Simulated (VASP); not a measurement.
# MoS2 in VASP: single point with PBEsol+D4

Aim: the single point of MoS2 with PBEsol+D4.

Program: VASP 6.6.1. These are calculated values, not measurements. Logs are shortened: lines on timing, memory, paths and dates and some standing lists are left out, and cuts for length are marked.

### Step 1. The cell of the first run

The cell holds a slab with vacuum, 3 atoms: a = 3.199 Å, b = 3.199 Å, c = 25.920 Å, α = 90.00°, β = 90.00°, γ = 120.00°.

### Step 2. Single point, PBEsol+D4

Input file INCAR:

```
SYSTEM = MoS2
  ALGO = Normal
  DIPOL = 0.5 0.5 0.360
  EDIFF = 1E-6
  ENCUT = 400
  GGA = PS
  GGA_COMPAT = .False.
  IDIPOL = 3
  ISIF = 2
  ISMEAR = 0
  IVDW = 13
  LASPH = .True.
  LCHARG = .True.
  LDIPOL = .True.
  LELF = .True.
  LREAL = .False.
  LVACPOTAV = .True.
  LVHAR = .True.
  LWAVE = .False.
  NBANDS = 20
  NELM = 120
  NELMDL = -8
  PREC = Accurate
  SIGMA = 0.04
```

Input file KPOINTS:

```
k-points
0
Gamma
  12 12 1
  0 0 0
```

Input file POSCAR:

```
MoS2
1.0
    3.1986848146      0.0000000000      0.0000000000
   -1.5993424073      2.7701423081      0.0000000000
    0.0000000000      0.0000000000     25.9200000000
S Mo
2 1
Direct
    0.6666666667      0.3333333333      0.3003661368
    0.6666666667      0.3333333333      0.4188132244
    0.3333333333      0.6666666667      0.3596471186
```

Potentials or basis: VASP PAW PBE potentials, release 64 (S, Mo_sv).

Launch:

```sh
$ cat potpaw_PBE.64/S/POTCAR potpaw_PBE.64/Mo_sv/POTCAR > POTCAR
$ mpirun -np 1 vasp_std > vasp.out
```

OUTCAR:

```text
SYSTEM = MoS2
   EDIFF = 1E-6
   ENCUT = 400
   GGA = PS
   ISIF = 2
   ISMEAR = 0
   IVDW = 13
   LASPH = .True.
   LREAL = .False.
   NELM = 120
   NELMDL = -8
   PREC = Accurate

 ion  position               nearest neighbor table
   1  0.667  0.333  0.300-   3 2.40   3 2.40   3 2.40
   2  0.667  0.333  0.419-   3 2.40   3 2.40   3 2.40
   3  0.333  0.667  0.360-   2 2.40   2 2.40   2 2.40   1 2.40   1 2.40   1 2.40

  LATTYP: Found a hexagonal cell.
 ALAT       =     3.1986848146
 C/A-ratio  =     8.1033304318

  Lattice vectors:

 A1 = (   3.1986848146,   0.0000000000,   0.0000000000)
 A2 = (  -1.5993424073,   2.7701423081,   0.0000000000)
 A3 = (   0.0000000000,   0.0000000000,  25.9200000000)

Analysis of symmetry for initial positions (statically):
=====================================================================
 Subroutine PRICEL returns:
 Original cell was already a primitive cell.

 Routine SETGRP: Setting up the symmetry group for a
 hexagonal supercell.

 Subroutine GETGRP returns: Found  6 space group operations
 (whereof  6 operations were pure point group operations)
 out of a pool of 24 trial point group operations.

The static configuration has the point symmetry C_3v.

Analysis of symmetry for dynamics (positions and initial velocities):
=====================================================================
 Subroutine PRICEL returns:
 Original cell was already a primitive cell.

 Routine SETGRP: Setting up the symmetry group for a
 hexagonal supercell.

 Subroutine GETGRP returns: Found  6 space group operations
 (whereof  6 operations were pure point group operations)
 out of a pool of 24 trial point group operations.

The dynamic configuration has the point symmetry C_3v.

 Subroutine INISYM returns: Found  6 space group operations
 (whereof  6 operations are pure point group operations),
 and found     1 'primitive' translations

----------------------------------------------------------------------------------------

                                     Primitive cell

  volume of cell :     229.6723

  direct lattice vectors                    reciprocal lattice vectors
     3.198684815  0.000000000  0.000000000     0.312628489  0.180496142  0.000000000
    -1.599342407  2.770142308  0.000000000     0.000000000  0.360992284  0.000000000
     0.000000000  0.000000000 25.920000000     0.000000000  0.000000000  0.038580247

  length of vectors
     3.198684815  3.198684815 25.920000000     0.360992284  0.360992284  0.038580247

[... 81 lines left out ...]
   NFREE  =      0    steps in history (QN), initial steepest desc. (CG)
   ISIF   =      2    stress and relaxation
   ISYM   =      2    0-nonsym 1-usesym 2-fastsym
   POTIM  = 0.5000    time-step for ionic-motion
   TEBEG  =    0.0;   TEEND  =   0.0 temperature during run
   PSTRESS=    0.0 pullay stress
   NELECT =      26.0000    total number of electrons
   NUPDOWN=      -1.0000    fix difference up-down
   EMIN   =  10.00;   EMAX   =-10.00  energy-range for DOS
   EFERMI =   0.00;   METHOD = LEGACY
   ISMEAR =     0;   SIGMA  =   0.04  broadening in eV -4-tet -1-fermi 0-gaus
   EFERMI_NEDOS =   21; number of points for ismear=-14 and -15
   IALGO  =     38    algorithm
   IMIX   =      4    mixing-type and parameters
     AMIX     =   0.40;   BMIX     =  1.00
     AMIX_MAG =   1.60;   BMIX_MAG =  1.00
  volume/ion in A,a.u.               =      76.56       516.63
  Fermi-wavevector in a.u.,A,eV,Ry     =   0.791948  1.496564  8.533315  0.627181
  Thomas-Fermi vector in A             =   1.897589
   LORBIT       =      0    0 simple, 1 ext, 2 COOP (PROOUT), +10 PAW based schemes
   GGA     = PS    functional components
   LHFCALC =     F    Hartree Fock is set to
   AEXX    =    0.0000 exact exchange contribution
   IVDW    =    13    specifies the selected vdW correction
   LEPSILON=     F    determine dielectric tensor
   LRPA    =     F    only Hartree local field effects (RPA)
 non-spin polarized calculation
 Gauss-broadening in eV      SIGMA  =   0.04
  energy-cutoff  :      400.00
  volume of cell :      229.67
 maximum number of plane-waves:      4212
 NGX is ok and might be reduce to    24
   NGX = 11   NGY = 11   NGZ = 85

 dipolmoment           0.000000      0.000000     -0.000001 electrons x Angstroem

 number of electron      25.9999999 magnetization

 dipolmoment           0.000000      0.000000      0.000124 electrons x Angstroem

 Free energy of the ion-electron system (eV)
  ---------------------------------------------------
  ext. energy  EPLUGINS =         0.00000000
  ---------------------------------------------------
  free energy    TOTEN  =       -23.39267748 eV

  energy without entropy =      -23.39267748  energy(sigma->0) =      -23.39267748

 E-fermi :  -2.7117     XC(G=0):  -2.9446

 val. band max:       -2.8855589168   @ k =   0.0000   0.0000   0.0000
 cond. band min:      -1.4771240654   @ k =   0.3333   0.3333   0.0000
 fundamental gap:      1.4084348513
 Fermi energy:        -2.7117171893

 k-point     1 :       0.0000    0.0000    0.0000
  band No.  band energies     occupation
      1     -63.7756      2.00000
      2     -37.9517      2.00000
      3     -37.7608      2.00000
      4     -37.7608      2.00000
      5     -17.1096      2.00000
      6     -15.7043      2.00000
[... 426 lines left out ...]
     19       4.6613      0.00000
     20       6.6083      0.00000

------------------------ aborting loop because EDIFF is reached ----------------------------------------

  DFT-D4 for vdW energy calculation

  Edisp (eV):   -0.49327

  FORCE on cell =-STRESS in cart. coord.  units (eV):
  Direction    XX          YY          ZZ          XY          YZ          ZX
  --------------------------------------------------------------------------------------
  -------------------------------------------------------------------------------------
  Total      -2.16893    -2.16893    -0.02026     0.00000    -0.00000     0.00000
  in kB     -15.13031   -15.13031    -0.14134     0.00000    -0.00000     0.00000
  external pressure =      -10.13 kB  Pullay stress =        0.00 kB

 VOLUME and BASIS-vectors are now :
 -----------------------------------------------------------------------------
  energy-cutoff  :      400.00
  volume of cell :      229.67
      direct lattice vectors                 reciprocal lattice vectors
     3.198684815  0.000000000  0.000000000     0.312628489  0.180496142  0.000000000
    -1.599342407  2.770142308  0.000000000     0.000000000  0.360992284  0.000000000
     0.000000000  0.000000000 25.920000000     0.000000000  0.000000000  0.038580247

 POSITION                                       TOTAL-FORCE (eV/Angst)
 -----------------------------------------------------------------------------------
      1.59934      0.92338      7.78549         0.000000     -0.000000     -0.004444
      1.59934      0.92338     10.85564        -0.000000      0.000000      0.049988
     -0.00000      1.84676      9.32205         0.000000      0.000000     -0.045544
 -----------------------------------------------------------------------------------
    total drift:                                0.000000     -0.000000     -0.000077

  FREE ENERGIE OF THE ION-ELECTRON SYSTEM (eV)
  ---------------------------------------------------
  free  energy   TOTEN  =       -23.8859438118 eV

  energy  without entropy=      -23.8859438118  energy(sigma->0) =      -23.88594381

 vacuum level on the upper side and lower side of the slab         2.976         2.973
```

OSZICAR:

```text
N       E                     dE             d eps       ncg     rms          rms(c)
DAV:   1     0.130104715651E+03    0.13010E+03   -0.12076E+04  1056   0.815E+02
DAV:   2    -0.148751952498E+02   -0.14498E+03   -0.14236E+03  1104   0.198E+02
DAV:   3    -0.247888146968E+02   -0.99136E+01   -0.98590E+01  1020   0.484E+01
[... 18 lines left out ...]
DAV:  22    -0.233926578676E+02   -0.15173E-04   -0.33087E-07   768   0.268E-03    0.136E-03
DAV:  23    -0.233926702286E+02   -0.12361E-04   -0.32946E-07   696   0.164E-03    0.673E-04
DAV:  24    -0.233926757555E+02   -0.55269E-05   -0.18891E-07   720   0.109E-03    0.235E-04
DAV:  25    -0.233926769808E+02   -0.12253E-05   -0.21725E-08   568   0.480E-04    0.245E-04
DAV:  26    -0.233926774803E+02   -0.49946E-06   -0.10416E-08   532   0.295E-04
   1 F= -.23885944E+02 E0= -.23885944E+02  d E =-.982039E-12
```

It took 83 s on 1 thread of Intel Xeon (Emerald Rapids), shared host; peak memory 0.3 GiB.

What came out:

| Item | Value |
| --- | --- |
| Free energy | -23.8859 eV |
| Largest force | 0.050 eV/Å |
| Band gap on the k mesh | 1.41 eV (least direct gap 1.59 eV) |
| Dispersion energy per atom | -0.164 eV |

Forces in eV/Å, atoms in the order of the input:
```
S    0.000  0.000 -0.004
S    0.000  0.000  0.050
Mo   0.000  0.000 -0.046
```

Caveat: the PAW data sets were made with another functional, which shifts forces and pressure a little.
